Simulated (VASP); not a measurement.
# Ba (I4/mmm) in VASP: relaxation of cell and atoms with r2SCAN

Aim: the relaxation of cell and atoms of Ba with r2SCAN.

Program: VASP 6.6.1. These are calculated values, not measurements. Logs are shortened: lines on timing, memory, paths and dates and some standing lists are left out, and cuts for length are marked.

## (1) The cell of the first run

Symmetry: I4/mmm, No. 139, tetragonal system. The conventional cell has a = 4.890 Å, b = 4.890 Å, c = 4.574 Å, α = 90.00°, β = 90.00°, γ = 90.00°. Ba (site symmetry 4/mmm) has 14 Ba at 4.15 to 4.89 Å within 5.4 Å.

## (2) Relaxation of cell and atoms, r2SCAN

Input file POSCAR:

```
Ba
1.0
   -2.4449561435      2.4449561435      2.2869093234
    2.4449561435     -2.4449561435      2.2869093234
    2.4449561435      2.4449561435     -2.2869093234
Ba
1
Direct
    0.0000000000      0.0000000000      0.0000000000
```

Input file INCAR.step1:

```
  PREC = Accurate
  ENCUT = 600
  ISMEAR = 0
  SIGMA = 0.1
  LREAL = F
  LASPH = T
  NELM = 60
  GGA = PE
  ALGO = Normal
  EDIFF = 1E-4
  LWAVE = T
  LCHARG = F
```

Input file INCAR.step2:

```
  PREC = Accurate
  ENCUT = 600
  EDIFF = 1E-7
  ISMEAR = 0
  SIGMA = 0.1
  LREAL = F
  LASPH = T
  NELM = 60
  ALGO = Normal
  ISIF = 3
  LWAVE = F
  LCHARG = F
  METAGGA = R2SCAN
  LMIXTAU = T
  IBRION = 2
  NSW = 80
  EDIFFG = -0.01
  ISTART = 1
```

Input file KPOINTS:

```
Automatic mesh
0
Gamma
  12 12 12
```

Potentials or basis: VASP PAW PBE potentials, release 64 (Ba_sv).

Started as:

```console
> cat potpaw_PBE.64/Ba_sv/POTCAR > POTCAR
> cp INCAR.step1 INCAR
> mpirun -np 1 vasp_std > vasp.out
> cp INCAR.step2 INCAR
> mpirun -np 1 vasp_std > vasp.out
```

OUTCAR:

```text
PREC = Accurate
   ENCUT = 600
   EDIFF = 1E-7
   ISMEAR = 0
   LREAL = F
   LASPH = T
   NELM = 60
   ISIF = 3
   METAGGA = R2SCAN
   IBRION = 2
   NSW = 80
   EDIFFG = -0.01
   ISTART = 1

 ion  position               nearest neighbor table
   1  0.000  0.000  0.000-

  LATTYP: Found a body centered tetragonal cell.
 ALAT       =     4.8899122870
 C/A-ratio  =     0.9353580143

  Lattice vectors:

 A1 = (  -2.4449561435,   2.4449561435,   2.2869093234)
 A2 = (   2.4449561435,  -2.4449561435,   2.2869093234)
 A3 = (   2.4449561435,   2.4449561435,  -2.2869093234)

Analysis of symmetry for initial positions (statically):
=====================================================================
 Subroutine PRICEL returns:
 Original cell was already a primitive cell.

 Routine SETGRP: Setting up the symmetry group for a
 body centered tetragonal supercell.

 Subroutine GETGRP returns: Found 16 space group operations
 (whereof 16 operations were pure point group operations)
 out of a pool of 16 trial point group operations.

The static configuration has the point symmetry D_4h.

Analysis of symmetry for dynamics (positions and initial velocities):
=====================================================================
 Subroutine PRICEL returns:
 Original cell was already a primitive cell.

 Routine SETGRP: Setting up the symmetry group for a
 body centered tetragonal supercell.

 Subroutine GETGRP returns: Found 16 space group operations
 (whereof 16 operations were pure point group operations)
 out of a pool of 16 trial point group operations.

The dynamic configuration has the point symmetry D_4h.

 Subroutine INISYM returns: Found 16 space group operations
 (whereof 16 operations are pure point group operations),
 and found     1 'primitive' translations

----------------------------------------------------------------------------------------

                                     Primitive cell

  volume of cell :      54.6828

  direct lattice vectors                    reciprocal lattice vectors
    -2.444956143  2.444956143  2.286909323     0.000000000  0.204502646  0.218635691
     2.444956143 -2.444956143  2.286909323     0.204502646  0.000000000  0.218635691
     2.444956143  2.444956143 -2.286909323     0.204502646  0.204502646  0.000000000

  length of vectors
     4.145548859  4.145548859  4.145548859     0.299370836  0.299370836  0.289210415

  position of ions in fractional coordinates (direct lattice)
     0.000000000  0.000000000  0.000000000

  ion indices of the primitive-cell ions
   primitive index   ion index
                 1           1

----------------------------------------------------------------------------------------

 KPOINTS: Automatic mesh

Automatic generation of k-mesh.
 Grid dimensions read from file:
 generate k-points for:   12   12   12

 Generating k-lattice:

  Cartesian coordinates                     Fractional coordinates (reciprocal lattice)
     0.000000000  0.017041887  0.018219641     0.083333333  0.000000000  0.000000000
     0.017041887  0.000000000  0.018219641     0.000000000  0.083333333  0.000000000
     0.017041887  0.017041887  0.000000000     0.000000000  0.000000000  0.083333333

  Length of vectors
     0.024947570  0.024947570  0.024100868

  Shift w.r.t. Gamma in fractional coordinates (k-lattice)
     0.000000000  0.000000000  0.000000000

 Subroutine IBZKPT returns following result:
 ===========================================

 Found    163 irreducible k-points:

 Following reciprocal coordinates:
            Coordinates               Weight
  0.000000  0.000000  0.000000      1.000000
  0.083333  0.000000 -0.000000      8.000000
  0.166667 -0.000000  0.000000      8.000000
  0.250000 -0.000000  0.000000      8.000000
  0.333333 -0.000000  0.000000      8.000000
  0.416667 -0.000000  0.000000      8.000000
[... 16 lines left out ...]
  0.500000  0.166667 -0.000000     16.000000
 -0.416667  0.166667 -0.000000     16.000000
 [... further k-points ...]
   k-points           NKPTS =    163   k-points in BZ     NKDIM =    163   number of bands    NBANDS=      9
   number of dos      NEDOS =    301   number of ions     NIONS =      1
   total plane-waves  NPLWV =  46656
   dimension x,y,z NGX =    36 NGY =   36 NGZ =   36
   dimension x,y,z NGXF=    72 NGYF=   72 NGZF=   72
   ions per type =               1
   NGX,Y,Z   is equivalent  to a cutoff of  14.44, 14.44, 14.44 a.u.
   NGXF,Y,Z  is equivalent  to a cutoff of  28.87, 28.87, 28.87 a.u.
 SYSTEM =  unknown system
   PREC   = accura    normal or accurate (medium, high low for compatibility)
   ISTART =      1    job   : 0-new  1-cont  2-samecut
   ICHARG =      0    charge: 1-file 2-atom 10-const
   ISPIN  =      1    spin polarized calculation?
   LNONCOLLINEAR =      F non collinear calculations
   LSORBIT =      F    spin-orbit coupling
   LASPH  =      T    aspherical Exc in radial PAW
   ENCUT  =  600.0 eV  44.10 Ry    6.64 a.u.   8.28  8.28  8.28*2*pi/ulx,y,z
   NELM   =     60;   NELMIN=  2; NELMDL=  0     # of ELM steps
   EDIFF  = 0.1E-06   stopping-criterion for ELM
   LREAL  =      F    real-space projection
   EDIFFG = -.1E-01   stopping-criterion for IOM
   NSW    =     80    number of steps for IOM
   IBRION =      2    ionic relax: 0-MD 1-quasi-New 2-CG
   NFREE  =      1    steps in history (QN), initial steepest desc. (CG)
   ISIF   =      3    stress and relaxation
   ISYM   =      2    0-nonsym 1-usesym 2-fastsym
   POTIM  = 0.5000    time-step for ionic-motion
   TEBEG  =    0.0;   TEEND  =   0.0 temperature during run
   PSTRESS=    0.0 pullay stress
   NELECT =      10.0000    total number of electrons
   NUPDOWN=      -1.0000    fix difference up-down
   EMIN   =  10.00;   EMAX   =-10.00  energy-range for DOS
   EFERMI =   0.00;   METHOD = LEGACY
   ISMEAR =     0;   SIGMA  =   0.10  broadening in eV -4-tet -1-fermi 0-gaus
   EFERMI_NEDOS =   21; number of points for ismear=-14 and -15
   IALGO  =     38    algorithm
   IMIX   =      4    mixing-type and parameters
     AMIX     =   0.40;   BMIX     =  1.00
     AMIX_MAG =   1.60;   BMIX_MAG =  1.00
  volume/ion in A,a.u.               =      54.68       369.02
  Fermi-wavevector in a.u.,A,eV,Ry     =   0.929233  1.755995 11.748268  0.863473
  Thomas-Fermi vector in A             =   2.055494
   LORBIT       =      0    0 simple, 1 ext, 2 COOP (PROOUT), +10 PAW based schemes
   METAGGA = R2SCAN    functional components
   LHFCALC =     F    Hartree Fock is set to
   AEXX    =    0.0000 exact exchange contribution
   IVDW    =     0    specifies the selected vdW correction
   LEPSILON=     F    determine dielectric tensor
   LRPA    =     F    only Hartree local field effects (RPA)
 conjugate gradient relaxation of ions
 non-spin polarized calculation
 Gauss-broadening in eV      SIGMA  =   0.10
  energy-cutoff  :      600.00
  volume of cell :       54.68
 maximum number of plane-waves:      1857
 NGX is ok and might be reduce to    36
   NGX = 17   NGY = 17   NGZ = 17

--------------------------------------- Ionic step        1  -------------------------------------------

 number of electron       9.9999999 magnetization

 Free energy of the ion-electron system (eV)
  ---------------------------------------------------
  ext. energy  EPLUGINS =         0.00000000
  ---------------------------------------------------
  free energy    TOTEN  =       -26.37298173 eV

  energy without entropy =      -26.36822548  energy(sigma->0) =      -26.37060360

------------------------ aborting loop because EDIFF is reached ----------------------------------------

  FORCE on cell =-STRESS in cart. coord.  units (eV):
  Direction    XX          YY          ZZ          XY          YZ          ZX
  --------------------------------------------------------------------------------------
  -------------------------------------------------------------------------------------
  Total        0.5839147      0.5839147      0.8330361      0.0000000      0.0000000      0.0000000
  in kB       17.1083806     17.1083806     24.4075007      0.0000000      0.0000000      0.0000000
  external PRESSURE =      19.5414206 kB  Pullay stress =       0.0000000 kB

 VOLUME and BASIS-vectors are now :
 -----------------------------------------------------------------------------
  energy-cutoff  :      600.00
  volume of cell :       54.68
      direct lattice vectors                 reciprocal lattice vectors
    -2.444956143  2.444956143  2.286909323     0.000000000  0.204502646  0.218635691
     2.444956143 -2.444956143  2.286909323     0.204502646  0.000000000  0.218635691
     2.444956143  2.444956143 -2.286909323     0.204502646  0.204502646  0.000000000
[... 246 lines left out ...]
 POSITION                                       TOTAL-FORCE (eV/Angst)
 -----------------------------------------------------------------------------------
      0.00000      0.00000      0.00000        -0.000000      0.000000      0.000000
 -----------------------------------------------------------------------------------
    total drift:                               -0.000000      0.000000      0.000000

  FREE ENERGIE OF THE ION-ELECTRON SYSTEM (eV)
  ---------------------------------------------------
  free  energy   TOTEN  =       -26.4351816468 eV

  energy  without entropy=      -26.4295309663  energy(sigma->0) =      -26.43235631

--------------------------------------- Ionic step        9  -------------------------------------------

 number of electron       9.9999999 magnetization

 Free energy of the ion-electron system (eV)
  ---------------------------------------------------
  ext. energy  EPLUGINS =         0.00000000
  ---------------------------------------------------
  free energy    TOTEN  =       -26.43610330 eV

  energy without entropy =      -26.43062092  energy(sigma->0) =      -26.43336211

 E-fermi :   1.5849     XC(G=0):  -7.6942

 val. band max:        1.5673962682   @ k =   0.2500   0.1667   0.1667
 cond. band min:       1.6042537002   @ k =  -0.4167  -0.4167   0.1667
 fundamental gap:      0.0368574321
 Fermi energy:         1.5849120519

 k-point     1 :       0.0000    0.0000    0.0000
  band No.  band energies     occupation
      1     -28.3927      2.00000
      2     -12.9447      2.00000
      3     -12.9446      2.00000
      4     -12.9446      2.00000
      5      -1.2726      2.00000
      6       3.6813      0.00000
      7       3.6813      0.00000
      8       3.6896      0.00000
      9       4.9954      0.00000

 k-point     2 :       0.0833    0.0000   -0.0000
  band No.  band energies     occupation
      1     -28.3901      2.00000
      2     -12.9745      2.00000
      3     -12.9535      2.00000
      4     -12.9449      2.00000
      5      -1.1421      2.00000
      6       3.5709      0.00000
      7       3.6106      0.00000
      8       3.8153      0.00000
      9       4.8080      0.00000
[... 253 lines left out ...]
 k-point    24 :      -0.4167    0.1667   -0.0000
  band No.  band energies     occupation
      1     -28.3597      2.00000
      2     -13.2640      2.00000
      3     -13.0652      2.00000
      4     -12.9767      2.00000
      5       0.6221      2.00000
      6       2.3303      0.00000
      7       2.6767      0.00000
      8       4.6901      0.00000
      9       5.5039      0.00000

 [... further k-points ...]

------------------------ aborting loop because EDIFF is reached ----------------------------------------

  FORCE on cell =-STRESS in cart. coord.  units (eV):
  Direction    XX          YY          ZZ          XY          YZ          ZX
  --------------------------------------------------------------------------------------
  -------------------------------------------------------------------------------------
  Total       -0.0039362     -0.0039362     -0.0076592      0.0000000      0.0000000      0.0000000
  in kB       -0.0961411     -0.0961411     -0.1870771      0.0000000      0.0000000      0.0000000
  external PRESSURE =      -0.1264531 kB  Pullay stress =       0.0000000 kB

 VOLUME and BASIS-vectors are now :
 -----------------------------------------------------------------------------
  energy-cutoff  :      600.00
  volume of cell :       65.60
      direct lattice vectors                 reciprocal lattice vectors
    -2.539443145  2.539443145  2.542945034     0.000000000  0.196893560  0.196622417
     2.539443145 -2.539443145  2.542945034     0.196893560  0.000000000  0.196622417
     2.539443145  2.539443145 -2.542945034     0.196893560  0.196893560  0.000000000

 POSITION                                       TOTAL-FORCE (eV/Angst)
 -----------------------------------------------------------------------------------
      0.00000      0.00000      0.00000         0.000000     -0.000000     -0.000000
 -----------------------------------------------------------------------------------
    total drift:                               -0.000000      0.000000      0.000000

  FREE ENERGIE OF THE ION-ELECTRON SYSTEM (eV)
  ---------------------------------------------------
  free  energy   TOTEN  =       -26.4361032960 eV

  energy  without entropy=      -26.4306209201  energy(sigma->0) =      -26.43336211

 reached required accuracy - stopping structural energy minimisation
```

Wall time 21 min (1 thread of Intel Xeon 6975P-C (Granite Rapids), shared host); peak memory 0.3 GiB.

Results:

```
Free energy                           : -26.4361 eV
Relaxed volume                        : 65.60 Å³/atom
Relaxed cell                          : a = 4.400 Å, b = 4.400 Å, c = 4.400 Å, α = 109.51°, β = 109.51°, γ = 109.40°
Space group after relaxing (to 0.1 Å) : Im-3m (No. 229)
Energy gained by relaxing             : 63.1 meV/atom
Ionic steps                           : 9
Pressure after relaxing               : 0.0 GPa
Band gap on the k mesh                : zero (bands 5 and 6 overlap by 1.09 eV)
```

The path:
| step | energy change (eV) | largest force (eV/Å) | pressure (GPa) | volume (Å³) |
| --- | --- | --- | --- | --- |
| 1 | 0.0000 | 0.0000 | 1.95 | 54.68 |
| 2 | -0.0472 | 0.0000 | 0.80 | 60.13 |
| 3 | -0.0610 | 0.0000 | 0.07 | 65.04 |
| 4 | -0.0612 | 0.0000 | -0.02 | 65.74 |
| 5 | -0.0612 | 0.0000 | -0.05 | 65.98 |
| 6 | -0.0618 | 0.0000 | -0.05 | 65.92 |
| 7 | -0.0629 | 0.0000 | -0.03 | 65.73 |
| 8 | -0.0622 | 0.0000 | 0.03 | 65.28 |
| 9 | -0.0631 | 0.0000 | -0.01 | 65.60 |

Final structure:
```yaml
crystal:
  lattice:
    - [-2.53944, 2.53944, 2.54295]
    - [2.53944, -2.53944, 2.54295]
    - [2.53944, 2.53944, -2.54295]
  atoms:
    - { symbol: Ba, position: [0.00000, 0.00000, 0.00000] }
```

Caveat: the volume moved by over 15 % at a fixed basis, so the end points are rough; the PAW data sets were made with another functional, which shifts forces and pressure a little; spin-orbit coupling is left out, which moves the levels of the heavy elements.

The gap in the log of VASP goes by the Fermi energy; the results here count the filled bands.